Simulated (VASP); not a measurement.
# AlNi (Pm-3m) in VASP: single point with PBE

Aim: the single point of AlNi with PBE.

Program: VASP 6.6.1. These are calculated values, not measurements. Logs are shortened: lines on timing, memory, paths and dates and some standing lists are left out, and cuts for length are marked.

## 1. The cell of the first run

It takes space group Pm-3m (No. 221, cubic). The conventional cell has a = 2.892 Å, b = 2.892 Å, c = 2.892 Å, α = 90.00°, β = 90.00°, γ = 90.00°. Within 3.3 Å of Ni (site symmetry m-3m) lie 8 Al at 2.50 Å and 6 Ni at 2.89 Å. Al (site symmetry m-3m) has 8 Ni at 2.50 Å and 6 Al at 2.89 Å within 3.3 Å.

## 2. Single point, PBE

POSCAR

```
AlNi
1.0
    2.8919110000      0.0000000000      0.0000000000
    0.0000000000      2.8919110000      0.0000000000
    0.0000000000      0.0000000000      2.8919110000
Ni Al
1 1
Direct
    0.5000000000      0.5000000000      0.5000000000
    0.0000000000      0.0000000000      0.0000000000
```

INCAR.step1

```
PREC     = Accurate       # precision mode
ENCUT    = 520            # plane-wave cutoff, eV
EDIFF    = 1E-6           # SCF threshold, eV
ISMEAR   = -1             # smearing method
SIGMA    = 0.1            # smearing width, eV
LREAL    = False          # projectors in reciprocal space
LASPH    = True           # aspherical terms in the spheres
NELM     = 120            # most SCF steps
ALGO     = Normal         # electronic algorithm
ISIF     = 2              # what is computed and relaxed
LWAVE    = False          # write WAVECAR
LCHARG   = True           # write CHGCAR
LMAXMIX  = 4              # l up to which the mixer works
GGA      = PE             # functional
NBANDS   = 14             # bands
GGA_COMPAT= False        
NEDOS    = 2001           # points of the DOS
LORBIT   = 11             # projections on sites
```

KPOINTS.step1

```
regular mesh
0
Gamma
  12 12 12
```

INCAR.step2

```
PREC     = Accurate       # precision mode
ENCUT    = 520            # plane-wave cutoff, eV
EDIFF    = 1E-6           # SCF threshold, eV
ISMEAR   = -5             # smearing method
SIGMA    = 0.1            # smearing width, eV
LREAL    = False          # projectors in reciprocal space
LASPH    = True           # aspherical terms in the spheres
NELM     = 120            # most SCF steps
ALGO     = Normal         # electronic algorithm
ISIF     = 2              # what is computed and relaxed
LWAVE    = False          # write WAVECAR
LCHARG   = False          # write CHGCAR
LMAXMIX  = 4              # l up to which the mixer works
GGA      = PE             # functional
LORBIT   = 11             # projections on sites
NBANDS   = 14             # bands
NEDOS    = 2001           # points of the DOS
ICHARG   = 11             # starting density
GGA_COMPAT= False
```

KPOINTS.step2

```
regular mesh
0
Gamma
  18 18 18
```

Potentials or basis: VASP PAW PBE potentials, release 64 (Ni, Al).

Launch:

```sh
$ cat potpaw_PBE.64/Ni/POTCAR potpaw_PBE.64/Al/POTCAR > POTCAR
$ cp INCAR.step1 INCAR
$ cp KPOINTS.step1 KPOINTS
$ mpirun -np 1 vasp_std > vasp.out
$ cp INCAR.step2 INCAR
$ cp KPOINTS.step2 KPOINTS
$ mpirun -np 1 vasp_std > vasp.out
```

OUTCAR:

```text
PREC = Accurate
   ENCUT = 520
   EDIFF = 1E-6
   ISMEAR = -5
   LREAL = False
   LASPH = True
   NELM = 120
   ISIF = 2
   GGA = PE
   LORBIT = 11
   ICHARG = 11

 ion  position               nearest neighbor table
   1  0.500  0.500  0.500-   2 2.50   2 2.50   2 2.50   2 2.50   2 2.50   2 2.50   2 2.50   2 2.50

   2  0.000  0.000  0.000-   1 2.50   1 2.50   1 2.50   1 2.50   1 2.50   1 2.50   1 2.50   1 2.50

  LATTYP: Found a simple cubic cell.
 ALAT       =     2.8919110000

  Lattice vectors:

 A1 = (   2.8919110000,   0.0000000000,   0.0000000000)
 A2 = (   0.0000000000,   2.8919110000,   0.0000000000)
 A3 = (   0.0000000000,   0.0000000000,   2.8919110000)

Analysis of symmetry for initial positions (statically):
=====================================================================
 Subroutine PRICEL returns:
 Original cell was already a primitive cell.

 Routine SETGRP: Setting up the symmetry group for a
 simple cubic supercell.

 Subroutine GETGRP returns: Found 48 space group operations
 (whereof 48 operations were pure point group operations)
 out of a pool of 48 trial point group operations.

The static configuration has the point symmetry O_h .

Analysis of symmetry for dynamics (positions and initial velocities):
=====================================================================
 Subroutine PRICEL returns:
 Original cell was already a primitive cell.

 Routine SETGRP: Setting up the symmetry group for a
 simple cubic supercell.

 Subroutine GETGRP returns: Found 48 space group operations
 (whereof 48 operations were pure point group operations)
 out of a pool of 48 trial point group operations.

The dynamic configuration has the point symmetry O_h .

 Subroutine INISYM returns: Found 48 space group operations
 (whereof 48 operations are pure point group operations),
 and found     1 'primitive' translations

----------------------------------------------------------------------------------------

                                     Primitive cell

  volume of cell :      24.1855

  direct lattice vectors                    reciprocal lattice vectors
     2.891911000  0.000000000  0.000000000     0.345792108  0.000000000  0.000000000
     0.000000000  2.891911000  0.000000000     0.000000000  0.345792108  0.000000000
[... 102 lines left out ...]
   ISMEAR =    -5;   SIGMA  =   0.10  broadening in eV -4-tet -1-fermi 0-gaus
   EFERMI_NEDOS =   21; number of points for ismear=-14 and -15
   IALGO  =     38    algorithm
   IMIX   =      4    mixing-type and parameters
     AMIX     =   0.40;   BMIX     =  1.00
     AMIX_MAG =   1.60;   BMIX_MAG =  1.00
  volume/ion in A,a.u.               =      12.09        81.61
  Fermi-wavevector in a.u.,A,eV,Ry     =   1.331081  2.515378 24.106471  1.771776
  Thomas-Fermi vector in A             =   2.460119
   LORBIT       =     11    0 simple, 1 ext, 2 COOP (PROOUT), +10 PAW based schemes
   GGA     = PE    functional components
   LHFCALC =     F    Hartree Fock is set to
   AEXX    =    0.0000 exact exchange contribution
   IVDW    =     0    specifies the selected vdW correction
   LEPSILON=     F    determine dielectric tensor
   LRPA    =     F    only Hartree local field effects (RPA)
 non-spin polarized calculation
 Fermi weights with tetrahedron method with Bloechl corrections
  energy-cutoff  :      520.00
  volume of cell :       24.19
 maximum number of plane-waves:       672
 NGX is ok and might be reduce to    24

 number of electron      13.0000013 magnetization

 Free energy of the ion-electron system (eV)
  ---------------------------------------------------
  ext. energy  EPLUGINS =         0.00000000
  ---------------------------------------------------
  free energy    TOTEN  =       -10.53849473 eV

  energy without entropy =      -10.53849473  energy(sigma->0) =      -10.53849473

 E-fermi :   9.8757     XC(G=0): -11.9941

 val. band max:        9.8838741446   @ k =   0.3333   0.3333   0.0556
 cond. band min:       9.8897403243   @ k =   0.3889   0.2778   0.1667
 fundamental gap:      0.0058661796
 Fermi energy:         9.8756756272

 k-point     1 :       0.0000    0.0000    0.0000
  band No.  band energies     occupation
      1      -1.1781      2.00000
      2       6.7004      2.00000
      3       6.7004      2.00000
      4       8.3535      2.00000
      5       8.3535      2.00000
      6       8.3535      2.00000
      7      15.3289      0.00000
      8      15.3289      0.00000
      9      15.3289      0.00000
     10      17.9642      0.00000
     11      17.9642      0.00000
     12      23.4162      0.00000
     13      30.6726      0.00000
     14      30.6726      0.00000
[... 377 lines left out ...]
      1       1.0089      2.00000
      2       5.6658      2.00000
      3       7.0568      2.00000
      4       7.7349      2.00000
      5       7.8321      2.00000
      6       8.3376      2.00000
      7       9.8095      1.28253
      8      15.4932      0.00000
      9      17.9628      0.00000
     10      19.0462      0.00000
     11      21.9412      0.00000
     12      23.6374      0.00000
     13      23.6588      0.00000
     14      26.8723      0.00000

 [... further k-points ...]

------------------------ aborting loop because EDIFF is reached ----------------------------------------

  FORCE on cell =-STRESS in cart. coord.  units (eV):
  Direction    XX          YY          ZZ          XY          YZ          ZX
  --------------------------------------------------------------------------------------
  -------------------------------------------------------------------------------------
  Total        0.3291473      0.3291473      0.3291473      0.0000000     -0.0000000      0.0000000
  in kB       21.8044991     21.8044991     21.8044991      0.0000000     -0.0000000      0.0000000
  external PRESSURE =      21.8044991 kB  Pullay stress =       0.0000000 kB

 VOLUME and BASIS-vectors are now :
 -----------------------------------------------------------------------------
  energy-cutoff  :      520.00
  volume of cell :       24.19
      direct lattice vectors                 reciprocal lattice vectors
     2.891911000  0.000000000  0.000000000     0.345792108  0.000000000  0.000000000
     0.000000000  2.891911000  0.000000000     0.000000000  0.345792108  0.000000000
     0.000000000  0.000000000  2.891911000     0.000000000  0.000000000  0.345792108

 POSITION                                       TOTAL-FORCE (eV/Angst)
 -----------------------------------------------------------------------------------
      1.44596      1.44596      1.44596         0.000000      0.000000      0.000000
      0.00000      0.00000      0.00000         0.000000      0.000000      0.000000
 -----------------------------------------------------------------------------------
    total drift:                                0.000000     -0.000000     -0.000000

  FREE ENERGIE OF THE ION-ELECTRON SYSTEM (eV)
  ---------------------------------------------------
  free  energy   TOTEN  =       -10.5384947289 eV

  energy  without entropy=      -10.5384947289  energy(sigma->0) =      -10.53849473

 total charge

# of ion       s       p       d       tot
------------------------------------------
    1        0.471   0.505   8.472   9.448
    2        0.383   0.408   0.000   0.791
--------------------------------------------------
tot          0.853   0.914   8.472  10.239
```

OSZICAR.step1:

```text
N       E                     dE             d eps       ncg     rms          rms(c)
DAV:   1     0.403553605955E+02    0.40355E+02   -0.53592E+03  2400   0.966E+02
DAV:   2    -0.102847228182E+02   -0.50640E+02   -0.45813E+02  2502   0.179E+02
DAV:   3    -0.119625894528E+02   -0.16779E+01   -0.16625E+01  2952   0.363E+01
DAV:   4    -0.119843678111E+02   -0.21778E-01   -0.21767E-01  2894   0.374E+00
DAV:   5    -0.119849951662E+02   -0.62736E-03   -0.62734E-03  2996   0.702E-01    0.119E+01
DAV:   6    -0.139499787803E+02   -0.19650E+01   -0.45981E+01  2754   0.942E+01    0.159E+01
DAV:   7    -0.105779375088E+02    0.33720E+01   -0.13805E+01  2814   0.564E+01    0.106E+00
DAV:   8    -0.105648271611E+02    0.13110E-01   -0.30068E-01  2990   0.574E+00    0.988E-01
DAV:   9    -0.105515012622E+02    0.13326E-01   -0.44644E-02  3014   0.272E+00    0.190E-01
DAV:  10    -0.105511952571E+02    0.30601E-03   -0.15173E-03  3270   0.520E-01    0.690E-02
DAV:  11    -0.105511948133E+02    0.44381E-06   -0.40368E-05  2844   0.507E-02    0.113E-02
DAV:  12    -0.105511940165E+02    0.79680E-06   -0.16010E-06  2368   0.172E-02
   1 F= -.10551194E+02 E0= -.10536655E+02  d E =-.290785E-01
```

Wall time 41 s (1 thread of Intel Xeon 8481C, shared host); peak memory 0.2 GiB.

What came out:

| Quantity | Value |
| --- | --- |
| Valence electrons inside the program's atomic spheres | Ni 9.45; Al 0.79 |
